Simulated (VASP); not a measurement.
Input of a VASP 6.6.1 run:

Contents of INCAR:

```
PREC = Accurate ; ENCUT = 500
EDIFF = 1E-6 ; ISMEAR = 0
SIGMA = 0.1 ; LREAL = False
LASPH = True ; NELM = 120
ALGO = Normal ; ISIF = 2
LWAVE = False ; LCHARG = False
NBANDS = 13 ; GGA_COMPAT = False
```

The input KPOINTS:

```
Automatic mesh
0
Gamma
  16 16 16
```

POSCAR

```
Pb
1.0
    0.0000000000      2.2409851688      2.2409851688
    2.2409851688      0.0000000000      2.2409851688
    2.2409851688      2.2409851688      0.0000000000
Pb
1
Direct
    0.0000000000      0.0000000000      0.0000000000
```

Potentials or basis: VASP PAW LDA potentials, release 64 (Pb_d).

Command:

```sh
$ cat potpaw_LDA.64/Pb_d/POTCAR > POTCAR
$ mpirun -np 1 vasp_std > vasp.out
```

Predict the pressure.

25.3 GPa.

Predict the band gap on the k mesh.

zero (bands 7 and 8 overlap by 12.03 eV).

Caveat: the cell stands under pressure; spin-orbit coupling is left out, which moves the levels of the heavy elements.

The LDA single point behind this took 11 s on one MPI rank of Intel Xeon 8481C. The host was shared with other jobs.
